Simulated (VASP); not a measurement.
A run of VASP 6.6.1:

File POSCAR:

```
Zn
1.0
    0.0000000000      2.9088993262      2.9088993262
    2.9088993262      0.0000000000      2.9088993262
    2.9088993262      2.9088993262      0.0000000000
Zn
2
Direct
    0.0000000000      0.0000000000      0.0000000000
    0.2500000000      0.2500000000      0.2500000000
```

File INCAR.step1:

```
ALGO = Normal
EDIFF = 1E-6
ENCUT = 520
GGA = PE
ISIF = 2
ISMEAR = -1
LASPH = T
LCHARG = T
LREAL = F
LWAVE = F
NBANDS = 19
NELM = 80
PREC = Accurate
SIGMA = 0.05
```

The input KPOINTS.step1:

```
k-points
0
Gamma
  11 11 11
```

Contents of INCAR.step2:

```
ALGO = Normal
EDIFF = 1E-6
ENCUT = 520
GGA = PE
ICHARG = 11
ISIF = 2
ISMEAR = -5
LASPH = T
LCHARG = F
LORBIT = 11
LREAL = F
LWAVE = F
NEDOS = 1001
NELM = 80
PREC = Accurate
SIGMA = 0.05
```

KPOINTS.step2

```
k-points
0
Gamma
  17 17 17
```

Potentials or basis: VASP PAW PBE potentials, release 64 (Zn).

Launch:

```sh
$ cat potpaw_PBE.64/Zn/POTCAR > POTCAR
$ cp INCAR.step1 INCAR
$ cp KPOINTS.step1 KPOINTS
$ mpirun -np 1 vasp_std > vasp.out
$ cp INCAR.step2 INCAR
$ cp KPOINTS.step2 KPOINTS
$ mpirun -np 1 vasp_std > vasp.out
```

Hardware: 1 thread of Intel(R) Xeon(R) Platinum 8488C (Sapphire Rapids), on a shared host.

How long does it take, and how much memory?

It took 89 s on 1 thread of Intel(R) Xeon(R) Platinum 8488C (Sapphire Rapids) (shared host), peak memory 0.24 GiB. Counts: k points 165.
